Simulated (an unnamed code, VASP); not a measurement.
**NbSeS in VASP and in the unnamed code**

The input POSCAR:

```
NbSeS
1.0
    3.3773690020      0.0000000000      0.0000000000
   -1.6886845010      2.9248873537      0.0000000000
    0.0000000000      0.0000000000     32.0000000000
Nb S Se
1 1 1
Direct
    0.0000000000      0.0000000000      0.5023659302
    0.3333333333      0.6666666667      0.5494843918
    0.3333333333      0.6666666667      0.4481496779
```

The input INCAR.step1:

```
PREC     = Accurate       # precision mode
ENCUT    = 440            # plane-wave cutoff, eV
ISMEAR   = 0              # smearing method
SIGMA    = 0.1            # smearing width, eV
LREAL    = F              # projectors in reciprocal space
LASPH    = T              # aspherical terms in the spheres
NELM     = 120            # most SCF steps
LDIPOL   = T            
IDIPOL   = 3            
DIPOL    = 0.5 0.5 0.500
NBANDS   = 20             # bands
GGA      = PE             # functional
ALGO     = Normal         # electronic algorithm
EDIFF    = 1E-5           # SCF threshold, eV
LWAVE    = T              # write WAVECAR
LCHARG   = F              # write CHGCAR
GGA_COMPAT= F            
NELMDL   = -8
```

The input INCAR.step2:

```
PREC     = Accurate       # precision mode
ENCUT    = 440            # plane-wave cutoff, eV
EDIFF    = 1E-6           # SCF threshold, eV
ISMEAR   = 0              # smearing method
SIGMA    = 0.1            # smearing width, eV
LREAL    = F              # projectors in reciprocal space
LASPH    = T              # aspherical terms in the spheres
NELM     = 120            # most SCF steps
ALGO     = Normal         # electronic algorithm
ISIF     = 2              # what is computed and relaxed
LWAVE    = F              # write WAVECAR
LCHARG   = F              # write CHGCAR
LDIPOL   = T            
IDIPOL   = 3            
DIPOL    = 0.5 0.5 0.500
METAGGA  = R2SCAN         # meta-GGA
LMIXTAU  = T            
NBANDS   = 20             # bands
ISTART   = 1            
GGA_COMPAT= F
```

The input KPOINTS:

```
regular mesh
0
Gamma
  15 15 1
```

Input for the unnamed code:

```yaml
crystal:
  lattice:
    - [3.377369002, 0.0, 0.0]
    - [-1.688684501, 2.9248873537, 0.0]
    - [0.0, 0.0, 32.0]
  atoms:
    - { symbol: Nb, position: [0.0, 0.0, 0.5023659302] }
    - { symbol: S, position: [0.3333333333, 0.6666666667, 0.5494843918] }
    - { symbol: Se, position: [0.3333333333, 0.6666666667, 0.4481496779] }
  periodic: [true, true, false]
basis:
  ecutwfc: 500
kpoints:
  mp_grid: { grid: [15, 15, 1] }
  band_path:
    path:
      - [0, 0, 0]
      - [0.5, 0, 0]
      - [0.333333333333, 0.333333333333, 0]
      - [0, 0, 0]
    npoints: 8
hamiltonian:
  xc: r2scan
scf:
  occupations: { method: gaussian, width: 0.1 }
output:
  forces: true
  stress: true
  eigenvalues: true
  populations: true
```

Alike in both runs: task single point; functional r2SCAN; k mesh 15 × 15 × 1; occupations gaussian, width 0.1 eV; no spin polarisation.

|  | VASP | unnamed code |
| --- | --- | --- |
| version | VASP 6.6.1 | unnamed code |
| potentials or method | VASP PAW PBE potentials, release 64 (Nb_sv, S, Se), cutoff 440 eV | scalar-relativistic, plane waves, PAW |
| valence electrons in the cell | 25 | 35 |

|  | VASP | unnamed code | unnamed code less VASP |
| --- | --- | --- | --- |
| gap on the k mesh at the Fermi level (eV) | none | none | - |
| rms of the force components (eV/Å) | 0.071 | 0.069 | -0.0023 |

VASP's potentials were made for PBE, not for r2SCAN. Atom by atom the forces differ by 0.008 eV/Å (rms over components). A gap of «none» marks a metal or a gap that the smearing closes. VASP's potentials hold 25 valence electrons a cell and the unnamed code's 35, so a difference there can come from the potentials and not from the codes.
